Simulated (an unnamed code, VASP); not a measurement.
**Li2O: VASP beside the unnamed code**

INCAR

```
SYSTEM = Li2O
PREC = Accurate
ENCUT = 750
EDIFF = 1E-6
ISMEAR = 0
SIGMA = 0.02
LREAL = .FALSE.
LASPH = .TRUE.
NELM = 120
ALGO = Normal
ISIF = 2
LWAVE = .FALSE.
LCHARG = .TRUE.
GGA = PE
LELF = .TRUE.
LVHAR = .TRUE.
NBANDS = 13
GGA_COMPAT = .FALSE.
```

File KPOINTS:

```
Automatic mesh
0
G
  8 8 8
  0 0 0
```

File POSCAR:

```
Li2O
1.0
    0.0000000000      2.3828728150      2.3828728150
    2.3828728150      0.0000000000      2.3828728150
    2.3828728150      2.3828728150      0.0000000000
Li O
2 1
Direct
    0.2500000000      0.2500000000      0.2500000000
    0.7500000000      0.7500000000      0.7500000000
    0.0000000000      0.0000000000      0.0000000000
```

Input for the unnamed code:

```yaml
crystal:
  lattice:
    - [0.0, 2.382872815, 2.382872815]
    - [2.382872815, 0.0, 2.382872815]
    - [2.382872815, 2.382872815, 0.0]
  atoms:
    - { symbol: Li, position: [0.25, 0.25, 0.25] }
    - { symbol: Li, position: [0.75, 0.75, 0.75] }
    - { symbol: O, position: [0.0, 0.0, 0.0] }
basis:
  ecutwfc: 420
kpoints:
  mp_grid: { grid: [8, 8, 8] }
hamiltonian:
  xc: pbe
scf:
  occupations: { method: gaussian, width: 0.02 }
output:
  forces: true
  stress: true
  eigenvalues: true
  populations: true
```

Alike in both runs: task single point; functional PBE; k mesh 8 × 8 × 8; occupations gaussian, width 0.02 eV; no spin polarisation.

```csv
,VASP,unnamed code
version,VASP 6.6.1,unnamed code
potentials or method,"VASP PAW PBE potentials, release 64 (Li_sv, O), cutoff 750 eV","scalar-relativistic, plane waves, PAW"
valence electrons in the cell,12,12
```

|  | VASP | unnamed code | unnamed code less VASP |
| --- | --- | --- | --- |
| gap on the k mesh at the Fermi level (eV) | 4.61 | 4.61 | -0.003 |
| least direct gap on the mesh (eV) | 4.61 | 4.61 | -0.003 |
| pressure (GPa) | -6.3 | -6.0 | +0.38 |

The functional is the same, so the differences come from potentials, cutoffs and numerics.
